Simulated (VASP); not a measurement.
Write the native input for VASP 6.6.1 that does the following.

```yaml
Task: single point
Functional: PBEsol
Potentials_or_basis: VASP PAW PBE potentials, release 64 (Sr_sv)
Cutoff: 520 eV
k_mesh: 11 × 11 × 11
Occupations: fermi-dirac, width 0.05 eV
Spin: no spin polarisation
Dipole_correction: no
Further_INCAR_settings: ALGO = Normal; EDIFF = 1e-06; NBANDS = 11
```

The structure of Sr lies in POSCAR:

```
Sr
1.0
    0.0000000000      2.9389979303      2.9389979303
    2.9389979303      0.0000000000      2.9389979303
    2.9389979303      2.9389979303      0.0000000000
Sr
1
Direct
    0.0000000000      0.0000000000      0.0000000000
```

One way to write it, as run:

INCAR

```
  PREC = Accurate
  ENCUT = 520
  EDIFF = 1E-6
  ISMEAR = -1
  SIGMA = 0.05
  LREAL = F
  LASPH = T
  NELM = 60
  ALGO = Normal
  ISIF = 2
  LWAVE = F
  LCHARG = F
  GGA = PS
  NBANDS = 11
```

KPOINTS

```
regular mesh
0
Gamma
  11 11 11
```

Potentials or basis: VASP PAW PBE potentials, release 64 (Sr_sv).

Run with:

```bash
$ cat potpaw_PBE.64/Sr_sv/POTCAR > POTCAR
$ mpirun -np 1 vasp_std > vasp.out
```

Results of the run:

- Pressure: 0.3 GPa

Caveat: the PAW data sets were made with another functional, which shifts forces and pressure a little.

Wall time 29 s on 1 thread of Oxide Virtual Turin-like Processor, with other jobs on the host, peak memory 0.15 GiB.
